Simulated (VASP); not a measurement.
# ZrB2 (P6/mmm) in VASP: a series of runs, part 2 of 2

VASP 6.6.1.

## Step 4: Single point, PBE

This run uses another cell than the first one, of 11.48 Å³/atom.

Input file INCAR:

```
SYSTEM = ZrB2
PREC = Accurate
ENCUT = 500
EDIFF = 1E-6
ISMEAR = -1
SIGMA = 0.1
LREAL = .FALSE.
LASPH = .TRUE.
NELM = 120
ALGO = Normal
ISIF = 2
LWAVE = .FALSE.
LCHARG = .TRUE.
GGA = PE
LELF = .TRUE.
LVHAR = .TRUE.
NBANDS = 16
GGA_COMPAT = .FALSE.
```

Input file KPOINTS:

```
regular mesh
0
G
  12 12 10
  0 0 0
```

Input file POSCAR:

```
ZrB2
1.0
    3.2920412606      0.0000000000      0.0000000000
   -1.6460206303      2.8509918501      0.0000000000
    0.0000000000      0.0000000000      3.6690163324
Zr B
1 2
Direct
    0.0000000000      0.0000000000      0.0000000000
    0.3333333333      0.6666666667      0.5000000000
    0.6666666667      0.3333333333      0.5000000000
```

Potentials or basis: VASP PAW PBE potentials, release 64 (Zr_sv, B).

Started as:

```
cat potpaw_PBE.64/Zr_sv/POTCAR potpaw_PBE.64/B/POTCAR > POTCAR
mpirun -np 1 vasp_std > vasp.out
```

OUTCAR:

```text
SYSTEM = ZrB2
   PREC = Accurate
   ENCUT = 500
   EDIFF = 1E-6
   ISMEAR = -1
   LREAL = .FALSE.
   LASPH = .TRUE.
   NELM = 120
   ISIF = 2
   GGA = PE

 ion  position               nearest neighbor table
   1  0.000  0.000  0.000-   2 2.64   3 2.64   2 2.64   3 2.64   3 2.64   3 2.64   2 2.64   2 2.64
                             3 2.64   3 2.64   2 2.64   2 2.64
   2  0.333  0.667  0.500-   3 1.90   3 1.90   3 1.90   1 2.64   1 2.64   1 2.64   1 2.64   1 2.64
                             1 2.64
   3  0.667  0.333  0.500-   2 1.90   2 1.90   2 1.90   1 2.64   1 2.64   1 2.64   1 2.64   1 2.64
                             1 2.64

  LATTYP: Found a hexagonal cell.
 ALAT       =     3.2920412606
 C/A-ratio  =     1.1145110410

  Lattice vectors:

 A1 = (   3.2920412606,   0.0000000000,   0.0000000000)
 A2 = (  -1.6460206303,   2.8509918501,   0.0000000000)
 A3 = (   0.0000000000,   0.0000000000,   3.6690163324)

Analysis of symmetry for initial positions (statically):
=====================================================================
 Subroutine PRICEL returns:
 Original cell was already a primitive cell.

 Routine SETGRP: Setting up the symmetry group for a
 hexagonal supercell.

 Subroutine GETGRP returns: Found 24 space group operations
 (whereof 24 operations were pure point group operations)
 out of a pool of 24 trial point group operations.

The static configuration has the point symmetry D_6h.

Analysis of symmetry for dynamics (positions and initial velocities):
=====================================================================
 Subroutine PRICEL returns:
 Original cell was already a primitive cell.

 Routine SETGRP: Setting up the symmetry group for a
 hexagonal supercell.

 Subroutine GETGRP returns: Found 24 space group operations
 (whereof 24 operations were pure point group operations)
 out of a pool of 24 trial point group operations.

The dynamic configuration has the point symmetry D_6h.

 Subroutine INISYM returns: Found 24 space group operations
 (whereof 24 operations are pure point group operations),
 and found     1 'primitive' translations

----------------------------------------------------------------------------------------

                                     Primitive cell

  volume of cell :      34.4359

  direct lattice vectors                    reciprocal lattice vectors
     3.292041261  0.000000000  0.000000000     0.303762900  0.175377562  0.000000000
    -1.646020630  2.850991850  0.000000000     0.000000000  0.350755124  0.000000000
     0.000000000  0.000000000  3.669016332     0.000000000  0.000000000  0.272552616

  length of vectors
     3.292041261  3.292041683  3.669016332     0.350755169  0.350755124  0.272552616

  position of ions in fractional coordinates (direct lattice)
     0.000000000  0.000000000  0.000000000
     0.333333333  0.666666667  0.500000000
     0.666666667  0.333333333  0.500000000

  ion indices of the primitive-cell ions
   primitive index   ion index
                 1           1
                 2           2
                 3           3

----------------------------------------------------------------------------------------

 KPOINTS: regular mesh

Automatic generation of k-mesh.
 Grid dimensions read from file:
 generate k-points for:   12   12   10

 Generating k-lattice:

  Cartesian coordinates                     Fractional coordinates (reciprocal lattice)
     0.025313575  0.014614797  0.000000000     0.083333333  0.000000000  0.000000000
     0.000000000  0.029229594  0.000000000     0.000000000  0.083333333  0.000000000
     0.000000000  0.000000000  0.027255262     0.000000000  0.000000000  0.100000000

  Length of vectors
     0.029229597  0.029229594  0.027255262

  Shift w.r.t. Gamma in fractional coordinates (k-lattice)
     0.000000000  0.000000000  0.000000000

 Subroutine IBZKPT returns following result:
 ===========================================

 Found    114 irreducible k-points:

 Following reciprocal coordinates:
            Coordinates               Weight
  0.000000  0.000000  0.000000      1.000000
  0.083333  0.000000  0.000000      6.000000
  0.166667  0.000000  0.000000      6.000000
  0.250000  0.000000  0.000000      6.000000
  0.333333 -0.000000  0.000000      6.000000
  0.416667  0.000000  0.000000      6.000000
[... 16 lines left out ...]
  0.250000  0.000000  0.100000     12.000000
  0.333333 -0.000000  0.100000     12.000000
 [... further k-points ...]
   k-points           NKPTS =    114   k-points in BZ     NKDIM =    114   number of bands    NBANDS=     16
   number of dos      NEDOS =    301   number of ions     NIONS =      3
   total plane-waves  NPLWV =  16128
   dimension x,y,z NGX =    24 NGY =   24 NGZ =   28
   dimension x,y,z NGXF=    48 NGYF=   48 NGZF=   56
   ions per type =               1   2
   NGX,Y,Z   is equivalent  to a cutoff of  12.12, 12.12, 12.69 a.u.
   NGXF,Y,Z  is equivalent  to a cutoff of  24.24, 24.24, 25.37 a.u.
 SYSTEM =  ZrB2
   PREC   = accura    normal or accurate (medium, high low for compatibility)
   ISTART =      0    job   : 0-new  1-cont  2-samecut
   ICHARG =      2    charge: 1-file 2-atom 10-const
   ISPIN  =      1    spin polarized calculation?
   LNONCOLLINEAR =      F non collinear calculations
   LSORBIT =      F    spin-orbit coupling
   LASPH  =      T    aspherical Exc in radial PAW
   ENCUT  =  500.0 eV  36.75 Ry    6.06 a.u.   6.00  6.00  6.69*2*pi/ulx,y,z
   NELM   =    120;   NELMIN=  2; NELMDL= -5     # of ELM steps
   EDIFF  = 0.1E-05   stopping-criterion for ELM
   LREAL  =      F    real-space projection
   EDIFFG = 0.1E-04   stopping-criterion for IOM
   NSW    =      0    number of steps for IOM
   IBRION =     -1    ionic relax: 0-MD 1-quasi-New 2-CG
   NFREE  =      0    steps in history (QN), initial steepest desc. (CG)
   ISIF   =      2    stress and relaxation
   ISYM   =      2    0-nonsym 1-usesym 2-fastsym
   POTIM  = 0.5000    time-step for ionic-motion
   TEBEG  =    0.0;   TEEND  =   0.0 temperature during run
   PSTRESS=    0.0 pullay stress
   NELECT =      18.0000    total number of electrons
   NUPDOWN=      -1.0000    fix difference up-down
   EMIN   =  10.00;   EMAX   =-10.00  energy-range for DOS
   EFERMI =   0.00;   METHOD = LEGACY
   ISMEAR =    -1;   SIGMA  =   0.10  broadening in eV -4-tet -1-fermi 0-gaus
   EFERMI_NEDOS =   21; number of points for ismear=-14 and -15
   IALGO  =     38    algorithm
   IMIX   =      4    mixing-type and parameters
     AMIX     =   0.40;   BMIX     =  1.00
     AMIX_MAG =   1.60;   BMIX_MAG =  1.00
  volume/ion in A,a.u.               =      11.48        77.46
  Fermi-wavevector in a.u.,A,eV,Ry     =   1.318749  2.492074 23.661866  1.739098
  Thomas-Fermi vector in A             =   2.448696
   LORBIT       =      0    0 simple, 1 ext, 2 COOP (PROOUT), +10 PAW based schemes
   GGA     = PE    functional components
   LHFCALC =     F    Hartree Fock is set to
   AEXX    =    0.0000 exact exchange contribution
   IVDW    =     0    specifies the selected vdW correction
   LEPSILON=     F    determine dielectric tensor
   LRPA    =     F    only Hartree local field effects (RPA)
 non-spin polarized calculation
  energy-cutoff  :      500.00
  volume of cell :       34.44
 maximum number of plane-waves:       900
   NGX = 13   NGY = 13   NGZ = 13

 number of electron      18.0000000 magnetization

 Free energy of the ion-electron system (eV)
  ---------------------------------------------------
  ext. energy  EPLUGINS =         0.00000000
  ---------------------------------------------------
  free energy    TOTEN  =       -24.72874709 eV

  energy without entropy =      -24.71877287  energy(sigma->0) =      -24.72375998

 E-fermi :   9.3482     XC(G=0): -11.9205

 val. band max:        9.2775965300   @ k =   0.1667   0.1667   0.2000
 cond. band min:       9.3963976024   @ k =   0.0833   0.0000   0.3000
 fundamental gap:      0.1188010723
 Fermi energy:         9.3482451686

 k-point     1 :       0.0000    0.0000    0.0000
  band No.  band energies     occupation
      1     -39.7006      2.00000
      2     -17.8222      2.00000
      3     -17.4138      2.00000
      4     -17.4138      2.00000
      5      -2.8670      2.00000
      6       6.8993      2.00000
[... 8 lines left out ...]
     15      14.0346      0.00000
     16      14.0346      0.00000
[... 419 lines left out ...]
 k-point    24 :       0.3333   -0.0000    0.1000
  band No.  band energies     occupation
      1     -39.6467      2.00000
      2     -17.8920      2.00000
      3     -17.7579      2.00000
      4     -17.5217      2.00000
      5      -0.9930      2.00000
      6       3.1355      2.00000
[... 8 lines left out ...]
     15      16.0554      0.00000
     16      18.4663      0.00000

 [... further k-points ...]
[... 5 lines left out ...]
  --------------------------------------------------------------------------------------
  -------------------------------------------------------------------------------------
  Total       -4.7519545     -4.7519561     -4.0987366      0.0000000     -0.0000000      0.0000000
  in kB     -221.0914584   -221.0915341   -190.6995646      0.0000000     -0.0000000      0.0000000
  external PRESSURE =    -210.9608524 kB  Pullay stress =       0.0000000 kB

 VOLUME and BASIS-vectors are now :
 -----------------------------------------------------------------------------
  energy-cutoff  :      500.00
  volume of cell :       34.44
      direct lattice vectors                 reciprocal lattice vectors
     3.292041261  0.000000000  0.000000000     0.303762900  0.175377562  0.000000000
    -1.646020630  2.850991850  0.000000000     0.000000000  0.350755124  0.000000000
     0.000000000  0.000000000  3.669016332     0.000000000  0.000000000  0.272552616

 POSITION                                       TOTAL-FORCE (eV/Angst)
 -----------------------------------------------------------------------------------
      0.00000      0.00000      0.00000        -0.000000      0.000000     -0.000000
     -0.00000      1.90066      1.83451         0.000000     -0.000000     -0.000000
      1.64602      0.95033      1.83451        -0.000000      0.000000      0.000000
 -----------------------------------------------------------------------------------
    total drift:                               -0.000000      0.000000     -0.000000

  FREE ENERGIE OF THE ION-ELECTRON SYSTEM (eV)
  ---------------------------------------------------
  free  energy   TOTEN  =       -24.7287470948 eV

  energy  without entropy=      -24.7187728662  energy(sigma->0) =      -24.72375998
```

stdout:

```text
POSCAR found type information on POSCAR ZrB
 POSCAR found :  2 types and       3 ions
 scaLAPACK will be used
 LDA part: xc-table for (Slater+PW92), standard interpolation
 POSCAR, INCAR and KPOINTS ok, starting setup
 FFT: planning ... GRIDC
 FFT: planning ... GRID_SOFT
 FFT: planning ... GRID
 WAVECAR not read
 entering main loop
```

Run time: 44 s. Hardware: 1 thread of Intel Xeon 8481C, shared host; peak memory 0.19 GiB.

Results:

- Free energy: -24.7287 eV
- Pressure: -21.1 GPa
- Band gap on the k mesh: zero (bands 9 and 10 overlap by 0.99 eV)

Stress tensor (GPa, compression positive):
```
-22.11   0.00   0.00
  0.00 -22.11   0.00
  0.00   0.00 -19.07
```

Caveat: the cell stands under tension.

## Step 5: The runs side by side

| cell | gap on the mesh (eV) | pressure (GPa) |
| --- | --- | --- |
| a = 3.127, b = 3.127, c = 3.485 Å, angles 90.0, 90.0, 120.0°, 3 atoms | none | 11.7 |
| a = 3.038, b = 3.038, c = 3.386 Å, angles 90.0, 90.0, 120.0°, 3 atoms | none | 40.7 |
| a = 3.292, b = 3.292, c = 3.669 Å, angles 90.0, 90.0, 120.0°, 3 atoms | none | -21.1 |

Alike in all rows: task single point; level PBE; potentials or basis VASP PAW PBE potentials, release 64 (Zr_sv, B); no spin polarisation; k mesh 12 × 12 × 10; cutoff (eV) 500; smearing fermi-dirac 0.1 eV.

Caveats: the cell stands under pressure (at least some runs); the cell stands under tension (at least some runs).

Absolute energies hang on the potentials; compare differences alone.

The gap in the log of VASP goes by the Fermi energy; the results here count the filled bands.